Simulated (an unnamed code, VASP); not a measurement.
C3N2 in VASP and in the unnamed code

```
C N
1.0
     1.17044    0.67575    9.23792
    -1.17044    0.67575    9.23792
     0.00000   -1.35150    9.23792
C N
3 2
Cartesian
  0.0000 0.0000 0.0000
  0.0000 0.0000 6.7653
  0.0000 0.0000 20.9485
  0.0000 0.0000 11.9963
  0.0000 0.0000 15.7174
```

Change from the starting cell: species swapped into the Bi2Se3 type (R-3m, No. 166).

Alike in both runs: functional PBE; k mesh 6 × 6 × 6; occupations gaussian, width 0.1 eV; no spin polarisation.

The unnamed code relaxed the structure, and its values are those at the end. VASP's run is a single point on that final structure, the one shown.

|  | VASP | unnamed code |
| --- | --- | --- |
| version | VASP 6.6.1 | unnamed code |
| potentials or method | VASP PAW PBE potentials, release 64 (C, N) | scalar-relativistic, plane waves, PAW |
| plane-wave cutoff (eV) | 520 | 420 |
| valence electrons in the cell | 22 | 22 |

```csv
,VASP,unnamed code,unnamed code less VASP
gap on the k mesh at the Fermi level (eV),none,none,-
pressure (GPa),0.5,0.2,-0.36
rms of the force components (eV/Å),0.021,0.008,-0.0130
```

A gap of «none» marks a metal or a gap that the smearing closes.

The k mesh is coarse, so the values compare programs but aren't converged.

Run times:

- unnamed code: 59 s of wall time on 1 thread of an Arm Neoverse V1, started by `dft run input.yaml --threads 1 --pin off --max-ram 2560MiB --backend cpu --events-out ev --progress --plain --runs-dir out`.

Each time is that of a single run on a host shared with other jobs, which can slow it. The unnamed code's time covers its whole relaxation, of 32 steps. The unnamed code was a development build. These times show the scale of the cost.
